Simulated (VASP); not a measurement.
# CsH in VASP: notebook

The runs below take CsH through single point, with PBEsol.

All numbers are computed with VASP 6.6.1; they aren't measurements. Logs are shortened: lines on timing, memory, paths and dates and some standing lists are left out, and cuts for length are marked.

**1. The cell of the first run**

The cell holds a slab with vacuum, 4 atoms: a = 4.420 Å, b = 6.250 Å, c = 18.210 Å, α = 90.00°, β = 90.00°, γ = 90.00°.

**2. Single point, PBEsol**

File POSCAR:

```
CsH
1.0
    4.4196356466      0.0000000000      0.0000000000
    0.0000000000      6.2503086722      0.0000000000
    0.0000000000      0.0000000000     18.2098000000
Cs H
2 2
Direct
    0.2500000000      0.0000000000      0.4393233912
    0.7500000000      0.5000000000      0.5606766088
    0.2500000000      0.5000000000      0.4393233912
    0.7500000000      0.0000000000      0.5606766088
```

File INCAR.step1:

```
SYSTEM = CsH
PREC = Accurate
ENCUT = 520
EDIFF = 1E-7
ISMEAR = -1
SIGMA = 0.02
LREAL = .False.
LASPH = .True.
NELM = 80
ALGO = Normal
ISIF = 2
LWAVE = .False.
LCHARG = .True.
LDIPOL = .True.
IDIPOL = 3
DIPOL = 0.5 0.5 0.500
GGA = PS
NBANDS = 18
```

File KPOINTS.step1:

```
regular mesh
0
Gamma
  7 5 1
  0 0 0
```

File INCAR.step2:

```
SYSTEM = CsH
PREC = Accurate
ENCUT = 520
EDIFF = 1E-7
ISMEAR = -5
SIGMA = 0.02
LREAL = .False.
LASPH = .True.
NELM = 80
ALGO = Normal
ISIF = 2
LWAVE = .False.
LCHARG = .False.
LDIPOL = .True.
IDIPOL = 3
DIPOL = 0.5 0.5 0.500
GGA = PS
LORBIT = 11
NEDOS = 2001
ICHARG = 11
```

File KPOINTS.step2:

```
regular mesh
0
Gamma
  11 8 1
  0 0 0
```

Potentials or basis: VASP PAW PBE potentials, release 64 (Cs_sv, H).

Started as:

```
> cat potpaw_PBE.64/Cs_sv/POTCAR potpaw_PBE.64/H/POTCAR > POTCAR
> cp INCAR.step1 INCAR
> cp KPOINTS.step1 KPOINTS
> mpirun -np 1 vasp_std > vasp.out
> cp INCAR.step2 INCAR
> cp KPOINTS.step2 KPOINTS
> mpirun -np 1 vasp_std > vasp.out
```

OUTCAR:

```text
SYSTEM = CsH
   PREC = Accurate
   ENCUT = 520
   EDIFF = 1E-7
   ISMEAR = -5
   LREAL = .False.
   LASPH = .True.
   NELM = 80
   ISIF = 2
   GGA = PS
   LORBIT = 11
   ICHARG = 11

 ion  position               nearest neighbor table
   1  0.250  0.000  0.439-
   2  0.750  0.500  0.561-
   3  0.250  0.500  0.439-
   4  0.750  0.000  0.561-

  LATTYP: Found a simple orthorhombic cell.
 ALAT       =     4.4196356466
 B/A-ratio  =     1.4142135624
 C/A-ratio  =     4.1202038937

  Lattice vectors:

 A1 = (   4.4196356466,   0.0000000000,   0.0000000000)
 A2 = (   0.0000000000,   6.2503086722,   0.0000000000)
 A3 = (   0.0000000000,   0.0000000000,  18.2098000000)

Analysis of symmetry for initial positions (statically):
=====================================================================
 Subroutine PRICEL returns:
 Original cell was already a primitive cell.

 Routine SETGRP: Setting up the symmetry group for a
 simple orthorhombic supercell.

 Subroutine GETGRP returns: Found  8 space group operations
 (whereof  2 operations were pure point group operations)
 out of a pool of  8 trial point group operations.

The static configuration has the point symmetry C_1h.
 The point group associated with its full space group is D_2h.

Analysis of symmetry for dynamics (positions and initial velocities):
=====================================================================
 Subroutine PRICEL returns:
 Original cell was already a primitive cell.

 Routine SETGRP: Setting up the symmetry group for a
 simple orthorhombic supercell.

 Subroutine GETGRP returns: Found  8 space group operations
 (whereof  2 operations were pure point group operations)
 out of a pool of  8 trial point group operations.

The dynamic configuration has the point symmetry C_1h.
 The point group associated with its full space group is D_2h.

 Subroutine INISYM returns: Found  8 space group operations
 (whereof  2 operations are pure point group operations),
 and found     1 'primitive' translations

----------------------------------------------------------------------------------------

                                     Primitive cell

  volume of cell :     503.0291

  direct lattice vectors                    reciprocal lattice vectors
     4.419635647  0.000000000  0.000000000     0.226262995  0.000000000  0.000000000
     0.000000000  6.250308672  0.000000000     0.000000000  0.159992098  0.000000000
     0.000000000  0.000000000 18.209800000     0.000000000  0.000000000  0.054915485

  length of vectors
     4.419635647  6.250308672 18.209800000     0.226262995  0.159992098  0.054915485
[... 116 lines left out ...]
   LEPSILON=     F    determine dielectric tensor
   LRPA    =     F    only Hartree local field effects (RPA)
 non-spin polarized calculation
 Fermi weights with tetrahedron method with Bloechl corrections
  energy-cutoff  :      520.00
  volume of cell :      503.03
 maximum number of plane-waves:     13588
 NGX is ok and might be reduce to    36

 number of electron      19.9999996 magnetization

 dipolmoment           0.000000      0.000000      0.000000 electrons x Angstroem

 Free energy of the ion-electron system (eV)
  ---------------------------------------------------
  ext. energy  EPLUGINS =         0.00000000
  ---------------------------------------------------
  free energy    TOTEN  =        -8.41141168 eV

  energy without entropy =       -8.41141168  energy(sigma->0) =       -8.41141168

 E-fermi :  -2.4182     XC(G=0):  -2.4830

 val. band max:       -2.4305071675   @ k =   0.4545   0.5000   0.0000
 cond. band min:      -0.1411127249   @ k =   0.0000   0.0000   0.0000
 fundamental gap:      2.2893944425
 Fermi energy:        -2.4181800505

 k-point     1 :       0.0000    0.0000    0.0000
  band No.  band energies     occupation
      1     -24.2450      2.00000
      2     -24.1843      2.00000
      3     -11.1575      2.00000
      4     -11.1350      2.00000
      5     -11.0074      2.00000
      6     -10.9331      2.00000
      7     -10.7853      2.00000
      8     -10.7320      2.00000
      9      -3.4748      2.00000
     10      -3.0203      2.00000
     11      -0.1411      0.00000
     12       0.3242      0.00000
     13       0.8197      0.00000
     14       1.1357      0.00000
[... 377 lines left out ...]
      1     -24.1843      2.00000
      2     -24.1809      2.00000
      3     -11.4101      2.00000
      4     -11.4063      2.00000
      5     -11.0135      2.00000
      6     -11.0059      2.00000
      7     -10.8452      2.00000
      8     -10.8356      2.00000
      9      -2.5253      2.00000
     10      -2.5114      2.00000
     11       0.4943      0.00000
     12       0.5608      0.00000
     13       1.6564      0.00000
     14       1.6893      0.00000

 [... further k-points ...]

------------------------ aborting loop because EDIFF is reached ----------------------------------------

 vacuum level on the upper side and lower side of the slab       (xc-potential included)        -0.036        -0.036

  FORCE on cell =-STRESS in cart. coord.  units (eV):
  Direction    XX          YY          ZZ          XY          YZ          ZX
  --------------------------------------------------------------------------------------
  -------------------------------------------------------------------------------------
  Total        0.2962856     -1.7070832     -1.0841128      0.0000000      0.0000000     -0.0000000
  in kB        0.9436870     -5.4371607     -3.4529633      0.0000000      0.0000000     -0.0000000
  external PRESSURE =      -2.6488123 kB  Pullay stress =       0.0000000 kB

 VOLUME and BASIS-vectors are now :
 -----------------------------------------------------------------------------
  energy-cutoff  :      520.00
  volume of cell :      503.03
      direct lattice vectors                 reciprocal lattice vectors
     4.419635647  0.000000000  0.000000000     0.226262995  0.000000000  0.000000000
     0.000000000  6.250308672  0.000000000     0.000000000  0.159992098  0.000000000
     0.000000000  0.000000000 18.209800000     0.000000000  0.000000000  0.054915485

 POSITION                                       TOTAL-FORCE (eV/Angst)
 -----------------------------------------------------------------------------------
      1.10491      0.00000      7.99999        -0.000000     -0.000000      0.173247
      3.31473      3.12515     10.20981         0.000000      0.000000     -0.173247
      1.10491      3.12515      7.99999        -0.000000      0.000000      0.303404
      3.31473      0.00000     10.20981        -0.000000      0.000000     -0.303404
 -----------------------------------------------------------------------------------
    total drift:                               -0.000000      0.000000      0.000000

  FREE ENERGIE OF THE ION-ELECTRON SYSTEM (eV)
  ---------------------------------------------------
  free  energy   TOTEN  =        -8.4114116763 eV

  energy  without entropy=       -8.4114116763  energy(sigma->0) =       -8.41141168

 vacuum level on the upper side and lower side of the slab         0.823         0.823

 total charge

# of ion       s       p       d       tot
------------------------------------------
    1        1.849   4.680   0.034   6.563
    2        1.849   4.680   0.034   6.563
    3        0.465   0.000   0.000   0.465
    4        0.465   0.000   0.000   0.465
--------------------------------------------------
tot          4.628   9.361   0.068  14.057
```

OUTCAR.step1:

```text
SYSTEM = CsH
   PREC = Accurate
   ENCUT = 520
   EDIFF = 1E-7
   ISMEAR = -1
   LREAL = .False.
   LASPH = .True.
   NELM = 80
   ISIF = 2
[... 474 lines left out ...]
      1.10491      3.12515      7.99999         0.000000      0.000000      0.303441
      3.31473      0.00000     10.20981         0.000000      0.000000     -0.303441
 -----------------------------------------------------------------------------------
    total drift:                               -0.000000      0.000000      0.000000

  FREE ENERGIE OF THE ION-ELECTRON SYSTEM (eV)
  ---------------------------------------------------
  free  energy   TOTEN  =        -8.4114122754 eV

  energy  without entropy=       -8.4114122754  energy(sigma->0) =       -8.41141228

 vacuum level on the upper side and lower side of the slab         0.823         0.823
```

Run time: 5.2 min. Hardware: 1 thread of Intel Xeon Platinum 8275CL at 3.00GHz (Skylake/Cascade Lake), shared host; peak memory 0.6 GiB.

Results:

| Item | Value |
| --- | --- |
| Valence electrons inside the program's atomic spheres | Cs 6.56; H 0.47 |

Levels at points of the mesh, in eV from the valence-band top:
```tsv
k point	band 8	band 9	band 10	band 11	band 12	band 13
(0.00, 0.00, 0.00)	-8.30	-1.04	-0.59	2.29	2.75	3.25
(0.00, 0.50, 0.00)	-8.39	-0.28	-0.28	2.48	2.48	3.47
```

Caveat: the PAW data sets were made with another functional, which shifts forces and pressure a little; spin-orbit coupling is left out, which moves the levels of the heavy elements.

**3. Single point, PBEsol**

File POSCAR:

```
CsH
1.0
    4.4196356247      0.0000000000      0.0000000000
    0.0000000000      6.2503086412      0.0000000000
    0.0000000000      0.0000000000     18.2098000000
Cs H
2 2
Direct
    0.2500000000      0.0000000000      0.4393233915
    0.7500000000      0.5000000000      0.5606766085
    0.2500000000      0.5000000000      0.4393233915
    0.7500000000      0.0000000000      0.5606766085
```

File INCAR.step1:

```
PREC = Accurate
ENCUT = 400
EDIFF = 1E-6
ISMEAR = -1
SIGMA = 0.02
LREAL = F
LASPH = T
NELM = 120
ALGO = Normal
ISIF = 2
LWAVE = F
LCHARG = T
LDIPOL = T
IDIPOL = 3
DIPOL = 0.5 0.5 0.500
GGA = PS
NBANDS = 18
GGA_COMPAT = F
NEDOS = 2001
LORBIT = 11
NELMDL = -8
```

File KPOINTS.step1:

```
regular mesh
0
Gamma
  7 5 1
```

File INCAR.step2:

```
PREC = Accurate
ENCUT = 400
EDIFF = 1E-6
ISMEAR = -5
SIGMA = 0.02
LREAL = F
LASPH = T
NELM = 120
ALGO = Normal
ISIF = 2
LWAVE = F
LCHARG = F
LDIPOL = T
IDIPOL = 3
DIPOL = 0.5 0.5 0.500
GGA = PS
LORBIT = 11
NEDOS = 1001
ICHARG = 11
GGA_COMPAT = F
NELMDL = -8
```

File KPOINTS.step2:

```
regular mesh
0
Gamma
  11 8 1
```

Potentials or basis: VASP PAW PBE potentials, release 64 (Cs_sv, H).

Started as:

```
> cat potpaw_PBE.64/Cs_sv/POTCAR potpaw_PBE.64/H/POTCAR > POTCAR
> cp INCAR.step1 INCAR
> cp KPOINTS.step1 KPOINTS
> mpirun -np 1 vasp_std > vasp.out
> cp INCAR.step2 INCAR
> cp KPOINTS.step2 KPOINTS
> mpirun -np 1 vasp_std > vasp.out
```

OUTCAR:

```text
PREC = Accurate
   ENCUT = 400
   EDIFF = 1E-6
   ISMEAR = -5
   LREAL = F
   LASPH = T
   NELM = 120
   ISIF = 2
   GGA = PS
   LORBIT = 11
   ICHARG = 11
   NELMDL = -8

 ion  position               nearest neighbor table
   1  0.250  0.000  0.439-
   2  0.750  0.500  0.561-
   3  0.250  0.500  0.439-
   4  0.750  0.000  0.561-

  LATTYP: Found a simple orthorhombic cell.
 ALAT       =     4.4196356247
 B/A-ratio  =     1.4142135624
 C/A-ratio  =     4.1202039141

  Lattice vectors:

 A1 = (   4.4196356247,   0.0000000000,   0.0000000000)
 A2 = (   0.0000000000,   6.2503086412,   0.0000000000)
 A3 = (   0.0000000000,   0.0000000000,  18.2098000000)

Analysis of symmetry for initial positions (statically):
=====================================================================
 Subroutine PRICEL returns:
 Original cell was already a primitive cell.

 Routine SETGRP: Setting up the symmetry group for a
 simple orthorhombic supercell.

[... 585 lines left out ...]
     10      -2.5107      2.00000
     11       0.4939      0.00000
     12       0.5603      0.00000
     13       1.6564      0.00000
     14       1.6896      0.00000

 [... further k-points ...]

------------------------ aborting loop because EDIFF is reached ----------------------------------------

 vacuum level on the upper side and lower side of the slab       (xc-potential included)        -0.030        -0.030

  FORCE on cell =-STRESS in cart. coord.  units (eV):
  Direction    XX          YY          ZZ          XY          YZ          ZX
  --------------------------------------------------------------------------------------
  -------------------------------------------------------------------------------------
  Total        0.2257969     -1.7741399     -1.1540939      0.0000000      0.0000000     -0.0000000
  in kB        0.7191765     -5.6507402     -3.6758570      0.0000000      0.0000000     -0.0000000
  external PRESSURE =      -2.8691402 kB  Pullay stress =       0.0000000 kB

 VOLUME and BASIS-vectors are now :
 -----------------------------------------------------------------------------
  energy-cutoff  :      400.00
  volume of cell :      503.03
      direct lattice vectors                 reciprocal lattice vectors
     4.419635625  0.000000000  0.000000000     0.226262997  0.000000000  0.000000000
     0.000000000  6.250308641  0.000000000     0.000000000  0.159992099  0.000000000
     0.000000000  0.000000000 18.209800000     0.000000000  0.000000000  0.054915485

 POSITION                                       TOTAL-FORCE (eV/Angst)
 -----------------------------------------------------------------------------------
      1.10491      0.00000      7.99999         0.000000      0.000000      0.172600
      3.31473      3.12515     10.20981         0.000000     -0.000000     -0.172600
      1.10491      3.12515      7.99999         0.000000      0.000000      0.302773
      3.31473      0.00000     10.20981         0.000000      0.000000     -0.302773
 -----------------------------------------------------------------------------------
    total drift:                                0.000000      0.000000      0.000000

  FREE ENERGIE OF THE ION-ELECTRON SYSTEM (eV)
  ---------------------------------------------------
  free  energy   TOTEN  =        -8.4099073194 eV

  energy  without entropy=       -8.4099073194  energy(sigma->0) =       -8.40990732

 vacuum level on the upper side and lower side of the slab         0.830         0.830

 total charge

# of ion       s       p       d       tot
------------------------------------------
    1        1.857   4.681   0.034   6.572
    2        1.857   4.681   0.034   6.572
    3        0.466   0.000   0.000   0.467
    4        0.466   0.000   0.000   0.467
--------------------------------------------------
tot          4.646   9.362   0.068  14.077
```

OUTCAR.step1:

```text
PREC = Accurate
   ENCUT = 400
   EDIFF = 1E-6
   ISMEAR = -1
   LREAL = F
   LASPH = T
   NELM = 120
   ISIF = 2
   GGA = PS
   LORBIT = 11
[... 480 lines left out ...]
  ---------------------------------------------------
  free  energy   TOTEN  =        -8.4098789333 eV

  energy  without entropy=       -8.4098789332  energy(sigma->0) =       -8.40987893

 vacuum level on the upper side and lower side of the slab         0.829         0.829

 total charge

# of ion       s       p       d       tot
------------------------------------------
    1        1.857   4.681   0.034   6.572
    2        1.857   4.681   0.034   6.572
    3        0.466   0.000   0.000   0.467
    4        0.466   0.000   0.000   0.467
--------------------------------------------------
tot          4.646   9.362   0.068  14.077
```

Wall time 2.9 min (1 thread of Intel Xeon 8481C, shared host); peak memory 0.42 GiB.

What came out:

| Property | Result |
| --- | --- |
| Valence electrons inside the program's atomic spheres | Cs 6.57; H 0.47 |

Caveat: the PAW data sets were made with another functional, which shifts forces and pressure a little; spin-orbit coupling is left out, which moves the levels of the heavy elements.
